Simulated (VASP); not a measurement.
# N (P4_2/mnm) in VASP: a series of runs

Runs on N. Level: PBE-based screened hybrid with 25 % exact exchange. Tasks: single point.

All numbers are computed with VASP 6.6.1; they aren't measurements. Logs are shortened: lines on timing, memory, paths and dates and some standing lists are left out, and cuts for length are marked.

**1. The cell of the first run**

Symmetry: P4_2/mnm, No. 136, tetragonal system. The conventional cell has a = 4.084 Å, b = 4.084 Å, c = 5.346 Å, α = 90.00°, β = 90.00°, γ = 90.00°. N (site symmetry m2m) has 1 N at 1.11 Å within 1.5 Å.

**2. Single point, PBE-based screened hybrid with 25 % exact exchange**

The input, POSCAR:

```
N
1.0
    4.0840619700      0.0000000000      0.0000000000
    0.0000000000      4.0840619700      0.0000000000
    0.0000000000      0.0000000000      5.3459132500
N
4
Direct
    0.4042752000      0.5957248000      0.5000000000
    0.0957248000      0.0957248000      0.0000000000
    0.5957248000      0.4042752000      0.5000000000
    0.9042752000      0.9042752000      0.0000000000
```

The input, INCAR.step1:

```
PREC = Accurate ; ENCUT = 520
EDIFF = 1E-5 ; ISMEAR = -1
SIGMA = 0.05 ; LREAL = False
LASPH = True ; NELM = 100
ALGO = Normal ; ISIF = 2
LWAVE = True ; LCHARG = False
GGA = PE ; NBANDS = 18
```

The input, INCAR.step2:

```
PREC = Accurate ; ENCUT = 520
EDIFF = 1E-6 ; ISMEAR = -1
SIGMA = 0.05 ; LREAL = False
LASPH = True ; NELM = 100
ALGO = Normal ; ISIF = 2
LWAVE = False ; LCHARG = False
GGA = PE ; LHFCALC = True
AEXX = 0.25 ; HFSCREEN = 0.2
PRECFOCK = Normal ; ISTART = 1
NBANDS = 18
```

The input, KPOINTS:

```
Automatic mesh
0
Gamma
  4 4 3
```

Potentials or basis: VASP PAW PBE potentials, release 64 (N).

On the command line:

```sh
$ cat potpaw_PBE.64/N/POTCAR > POTCAR
$ cp INCAR.step1 INCAR
$ mpirun -np 1 vasp_std > vasp.out
$ cp INCAR.step2 INCAR
$ mpirun -np 1 vasp_std > vasp.out
```

OUTCAR:

```text
PREC = Accurate
   ENCUT = 520
   EDIFF = 1E-6
   ISMEAR = -1
   LREAL = False
   LASPH = True
   NELM = 100
   ISIF = 2
   GGA = PE
   LHFCALC = True
   AEXX = 0.25
   HFSCREEN = 0.2
   PRECFOCK = Normal
   ISTART = 1

 ion  position               nearest neighbor table
   1  0.404  0.596  0.500-   3 1.11
   2  0.096  0.096  0.000-   4 1.11
   3  0.596  0.404  0.500-   1 1.11
   4  0.904  0.904  0.000-   2 1.11

  LATTYP: Found a simple tetragonal cell.
 ALAT       =     4.0840619700
 C/A-ratio  =     1.3089696702

  Lattice vectors:

 A1 = (   4.0840619700,   0.0000000000,   0.0000000000)
 A2 = (   0.0000000000,   4.0840619700,   0.0000000000)
 A3 = (   0.0000000000,   0.0000000000,   5.3459132500)

Analysis of symmetry for initial positions (statically):
=====================================================================
 Subroutine PRICEL returns:
 Original cell was already a primitive cell.

 Routine SETGRP: Setting up the symmetry group for a
 simple tetragonal supercell.

 Subroutine GETGRP returns: Found 16 space group operations
 (whereof  8 operations were pure point group operations)
 out of a pool of 16 trial point group operations.

The static configuration has the point symmetry D_2h.
 The point group associated with its full space group is D_4h.

Analysis of symmetry for dynamics (positions and initial velocities):
=====================================================================
 Subroutine PRICEL returns:
 Original cell was already a primitive cell.

 Routine SETGRP: Setting up the symmetry group for a
 simple tetragonal supercell.

 Subroutine GETGRP returns: Found 16 space group operations
 (whereof  8 operations were pure point group operations)
 out of a pool of 16 trial point group operations.

The dynamic configuration has the point symmetry D_2h.
 The point group associated with its full space group is D_4h.

 Subroutine INISYM returns: Found 16 space group operations
 (whereof  8 operations are pure point group operations),
 and found     1 'primitive' translations

----------------------------------------------------------------------------------------

                                     Primitive cell

  volume of cell :      89.1675

  direct lattice vectors                    reciprocal lattice vectors
     4.084061970  0.000000000  0.000000000     0.244854267  0.000000000  0.000000000
     0.000000000  4.084061970  0.000000000     0.000000000  0.244854267  0.000000000
     0.000000000  0.000000000  5.345913250     0.000000000  0.000000000  0.187058778

  length of vectors
     4.084061970  4.084061970  5.345913250     0.244854267  0.244854267  0.187058778

  position of ions in fractional coordinates (direct lattice)
     0.404275200  0.595724800  0.500000000
     0.095724800  0.095724800  0.000000000
     0.595724800  0.404275200  0.500000000
     0.904275200  0.904275200  0.000000000

  ion indices of the primitive-cell ions
   primitive index   ion index
                 1           1
                 2           2
                 3           3
                 4           4

----------------------------------------------------------------------------------------

 KPOINTS: Automatic mesh

Automatic generation of k-mesh.
 Grid dimensions read from file:
 generate k-points for:    4    4    3

 Generating k-lattice:

  Cartesian coordinates                     Fractional coordinates (reciprocal lattice)
     0.061213567  0.000000000  0.000000000     0.250000000  0.000000000  0.000000000
     0.000000000  0.061213567  0.000000000     0.000000000  0.250000000  0.000000000
     0.000000000  0.000000000  0.062352926     0.000000000  0.000000000  0.333333333

  Length of vectors
     0.061213567  0.061213567  0.062352926

  Shift w.r.t. Gamma in fractional coordinates (k-lattice)
     0.000000000  0.000000000  0.000000000

 Subroutine IBZKPT returns following result:
 ===========================================

 Found     12 irreducible k-points:

 Following reciprocal coordinates:
            Coordinates               Weight
  0.000000  0.000000  0.000000      1.000000
  0.250000  0.000000  0.000000      4.000000
  0.500000  0.000000  0.000000      2.000000
  0.250000  0.250000  0.000000      4.000000
  0.500000  0.250000  0.000000      4.000000
  0.500000  0.500000  0.000000      1.000000
  0.000000  0.000000  0.333333      2.000000
  0.250000  0.000000  0.333333      8.000000
  0.500000  0.000000  0.333333      4.000000
  0.250000  0.250000  0.333333      8.000000
  0.500000  0.250000  0.333333      8.000000
  0.500000  0.500000  0.333333      2.000000
   k-points           NKPTS =     12   k-points in BZ     NKDIM =     48   number of bands    NBANDS=     18
   number of dos      NEDOS =    301   number of ions     NIONS =      4
   total plane-waves  NPLWV =  36000
   dimension x,y,z NGX =    30 NGY =   30 NGZ =   40
   dimension x,y,z NGXF=    60 NGYF=   60 NGZF=   80
   ions per type =               4
   NGX,Y,Z   is equivalent  to a cutoff of  12.21, 12.21, 12.44 a.u.
   NGXF,Y,Z  is equivalent  to a cutoff of  24.42, 24.42, 24.88 a.u.
 SYSTEM =  unknown system
   PREC   = accura    normal or accurate (medium, high low for compatibility)
   ISTART =      1    job   : 0-new  1-cont  2-samecut
   ICHARG =      0    charge: 1-file 2-atom 10-const
   ISPIN  =      1    spin polarized calculation?
   LNONCOLLINEAR =      F non collinear calculations
   LSORBIT =      F    spin-orbit coupling
   LASPH  =      T    aspherical Exc in radial PAW
   ENCUT  =  520.0 eV  38.22 Ry    6.18 a.u.   7.59  7.59  9.94*2*pi/ulx,y,z
   NELM   =    100;   NELMIN=  2; NELMDL=  0     # of ELM steps
   EDIFF  = 0.1E-05   stopping-criterion for ELM
   LREAL  =      F    real-space projection
   EDIFFG = 0.1E-04   stopping-criterion for IOM
   NSW    =      0    number of steps for IOM
   IBRION =     -1    ionic relax: 0-MD 1-quasi-New 2-CG
   NFREE  =      0    steps in history (QN), initial steepest desc. (CG)
   ISIF   =      2    stress and relaxation
   ISYM   =      3    0-nonsym 1-usesym 2-fastsym
   POTIM  = 0.5000    time-step for ionic-motion
   TEBEG  =    0.0;   TEEND  =   0.0 temperature during run
   PSTRESS=    0.0 pullay stress
   NELECT =      20.0000    total number of electrons
   NUPDOWN=      -1.0000    fix difference up-down
   EMIN   =  10.00;   EMAX   =-10.00  energy-range for DOS
   EFERMI =   0.00;   METHOD = LEGACY
   ISMEAR =    -1;   SIGMA  =   0.05  broadening in eV -4-tet -1-fermi 0-gaus
   EFERMI_NEDOS =   21; number of points for ismear=-14 and -15
   IALGO  =     38    algorithm
   IMIX   =      1    mixing-type and parameters
     AMIX     =   0.40;   BMIX     =  1.00
     AMIX_MAG =   1.60;   BMIX_MAG =  1.00
  volume/ion in A,a.u.               =      22.29       150.43
  Fermi-wavevector in a.u.,A,eV,Ry     =   0.994678  1.879669 13.461399  0.989385
  Thomas-Fermi vector in A             =   2.126646
   LORBIT       =      0    0 simple, 1 ext, 2 COOP (PROOUT), +10 PAW based schemes
   GGA     = PE    functional components
   LHFCALC =     T    Hartree Fock is set to
   PRECFOCK=normal    Normal, Fast or Accurate (Low or Medium for compatibility)
   ENCUT4O =  -1.0   cutoff for four orbital integrals eV
   NKREDX  =     1    reduce k-point grid by
   NKREDY  =     1    reduce k-point grid by
   NKREDZ  =     1    reduce k-point grid by
   AEXX    =    0.2500 exact exchange contribution
   HFSCREEN=    0.2000 screening length (either q_TF or 0.3 A-1)
   HFSCREENC=   0.2000 screening length for correlation (either q_TF or 0.3 A-1)
   ENCUTFOCK=  -1.0 apply spherical cutoff to Coloumb kernel
   IVDW    =     0    specifies the selected vdW correction
   LEPSILON=     F    determine dielectric tensor
   LRPA    =     F    only Hartree local field effects (RPA)
 non-spin polarized calculation
  energy-cutoff  :      520.00
  volume of cell :       89.17
 maximum number of plane-waves:      2419
  NGX = 24; NGY = 24; NGZ = 30

 number of electron      20.0000001 magnetization

 Free energy of the ion-electron system (eV)
  ---------------------------------------------------
  ext. energy  EPLUGINS =         0.00000000
  ---------------------------------------------------
  free energy    TOTEN  =       -40.99768125 eV

  energy without entropy =      -40.99768125  energy(sigma->0) =      -40.99768125

 E-fermi :  -6.7194     XC(G=0):  -5.4339

 val. band max:       -7.9560924432   @ k =   0.5000   0.5000   0.3333
 cond. band min:       1.2344288744   @ k =   0.0000   0.0000   0.0000
 fundamental gap:      9.1905213177
 Fermi energy:        -6.7194175157

 k-point     1 :       0.0000    0.0000    0.0000
  band No.  band energies     occupation
      1     -27.6385      2.00000
      2     -27.5716      2.00000
      3     -11.5899      2.00000
      4     -11.5899      2.00000
      5      -9.6251      2.00000
      6      -9.0154      2.00000
[... 10 lines left out ...]
     17       8.1606      0.00000
     18      12.0049      0.00000

 k-point     2 :       0.2500    0.0000    0.0000
  band No.  band energies     occupation
      1     -27.6221      2.00000
      2     -27.5746      2.00000
      3     -11.7154      2.00000
      4     -11.7133      2.00000
      5      -9.5042      2.00000
      6      -9.2847      2.00000
[... 10 lines left out ...]
     17       8.5635      0.00000
     18      10.3660      0.00000

 k-point     3 :       0.5000    0.0000    0.0000
  band No.  band energies     occupation
      1     -27.5917      2.00000
      2     -27.5917      2.00000
      3     -11.8356      2.00000
      4     -11.8356      2.00000
      5      -9.2584      2.00000
      6      -9.2584      2.00000
[... 160 lines left out ...]
 k-point    11 :       0.5000    0.2500    0.3333
  band No.  band energies     occupation
      1     -27.5851      2.00000
      2     -27.5851      2.00000
      3     -11.9146      2.00000
      4     -11.9146      2.00000
      5      -9.4363      2.00000
      6      -9.4363      2.00000
[... 10 lines left out ...]
     17       9.1902      0.00000
     18       9.1902      0.00000

 k-point    12 :       0.5000    0.5000    0.3333
  band No.  band energies     occupation
      1     -27.5787      2.00000
      2     -27.5787      2.00000
      3     -11.9876      2.00000
      4     -11.9876      2.00000
      5      -9.4317      2.00000
      6      -9.4317      2.00000
[... 10 lines left out ...]
     17       8.4677      0.00000
     18       8.4677      0.00000

------------------------ aborting loop because EDIFF is reached ----------------------------------------

  FORCE on cell =-STRESS in cart. coord.  units (eV):
  Direction    XX          YY          ZZ          XY          YZ          ZX
  --------------------------------------------------------------------------------------
  -------------------------------------------------------------------------------------
  Total       -0.5520264     -0.5520264      0.1416375      0.0000000      0.0000000      0.0000000
  in kB       -9.9189088     -9.9189088      2.5449671      0.0000000      0.0000000      0.0000000
  external PRESSURE =      -5.7642835 kB  Pullay stress =       0.0000000 kB

 VOLUME and BASIS-vectors are now :
 -----------------------------------------------------------------------------
  energy-cutoff  :      520.00
  volume of cell :       89.17
      direct lattice vectors                 reciprocal lattice vectors
     4.084061970  0.000000000  0.000000000     0.244854267  0.000000000  0.000000000
     0.000000000  4.084061970  0.000000000     0.000000000  0.244854267  0.000000000
     0.000000000  0.000000000  5.345913250     0.000000000  0.000000000  0.187058778

 POSITION                                       TOTAL-FORCE (eV/Angst)
 -----------------------------------------------------------------------------------
      1.65108      2.43298      2.67296         0.429472     -0.429472      0.000000
      0.39095      0.39095      0.00000        -0.429472     -0.429472      0.000000
      2.43298      1.65108      2.67296        -0.429472      0.429472      0.000000
      3.69312      3.69312      0.00000         0.429472      0.429472      0.000000
 -----------------------------------------------------------------------------------
    total drift:                                0.000000      0.000000     -0.000000

  FREE ENERGIE OF THE ION-ELECTRON SYSTEM (eV)
  ---------------------------------------------------
  free  energy   TOTEN  =       -40.9976812470 eV

  energy  without entropy=      -40.9976812470  energy(sigma->0) =      -40.99768125
```

It took 7.1 min on 1 thread of Intel Xeon Platinum 8259CL at 2.50GHz (Skylake/Cascade Lake), shared host; peak memory 0.29 GiB.

What came out:

```yaml
Free_energy: -40.9977 eV
Pressure: -0.6 GPa
Largest_force: 0.607 eV/Å
Band_gap_on_the_k_mesh: 9.19 eV (least direct gap 9.40 eV)
```

Forces on the atoms (eV/Å):
```
N    0.429 -0.429  0.000
N   -0.429 -0.429  0.000
N   -0.429  0.429  0.000
N    0.429  0.429  0.000
```

Stress tensor (GPa, compression positive):
```
-0.99  0.00  0.00
 0.00 -0.99  0.00
 0.00  0.00  0.25
```

Caveat: the standard files for N, O and F lose accuracy on very short bonds; this functional lacks dispersion, which holds the molecules together, so the pressure and a relaxed volume are unreliable; the PAW data sets were made with another functional, which shifts forces and pressure a little.

**3. Single point, PBE-based screened hybrid with 25 % exact exchange**

POSCAR is that of step 2.

The input, INCAR.step1:

```
ALGO = Normal ; EDIFF = 1E-5
ENCUT = 520 ; GGA = PE
ISIF = 2 ; ISMEAR = -1
LASPH = T ; LREAL = F
LWAVE = T ; NBANDS = 18
NELM = 80 ; PREC = Accurate
SIGMA = 0.05
```

The input, INCAR.step2:

```
AEXX = 0.25 ; ALGO = Normal
EDIFF = 1E-6 ; ENCUT = 520
GGA = PE ; HFSCREEN = 0.3
ISIF = 2 ; ISMEAR = -1
ISTART = 1 ; LASPH = T
LCHARG = T ; LELF = T
LHFCALC = T ; LREAL = F
LVHAR = T ; LWAVE = F
NBANDS = 18 ; NELM = 80
PREC = Accurate ; PRECFOCK = Normal
SIGMA = 0.05
```

The input, KPOINTS:

```
k-points
0
Gamma
  4 4 3
```

Potentials or basis: VASP PAW PBE potentials, release 64 (N).

On the command line:

```sh
$ cat potpaw_PBE.64/N/POTCAR > POTCAR
$ cp INCAR.step1 INCAR
$ mpirun -np 1 vasp_std > vasp.out
$ cp INCAR.step2 INCAR
$ mpirun -np 1 vasp_std > vasp.out
```

Run time: 6.9 min. Hardware: 1 thread of Intel Xeon Platinum 8259CL at 2.50GHz (Skylake/Cascade Lake), shared host; peak memory 0.29 GiB.

It converged, with:

```yaml
Free_energy: -39.9266 eV
Pressure: -0.5 GPa
Largest_force: 0.566 eV/Å
Band_gap_on_the_k_mesh: 8.85 eV (least direct gap 9.06 eV)
```

Forces in eV/Å, atoms in the order of the input:
```
N    0.400 -0.400  0.000
N   -0.400 -0.400  0.000
N   -0.400  0.400  0.000
N    0.400  0.400  0.000
```

Stress tensor (GPa, compression positive):
```
-0.92  0.00  0.00
 0.00 -0.92  0.00
 0.00  0.00  0.25
```

Levels at points of the mesh, in eV from the valence-band top:
```
           k point  band 8  band 9  band 10  band 11  band 12  band 13
(0.00, 0.00, 0.00)   -1.00   -0.96    -0.21     8.85     9.89    10.31
(0.50, 0.00, 0.00)   -1.28   -0.22    -0.22    10.04    10.04    10.06
(0.50, 0.50, 0.00)   -1.23   -0.03    -0.03     9.77     9.77    10.97
```

Caveat: the standard files for N, O and F lose accuracy on very short bonds; this functional lacks dispersion, which holds the molecules together, so the pressure and a relaxed volume are unreliable; the PAW data sets were made with another functional, which shifts forces and pressure a little. A k mesh can miss the band edges.
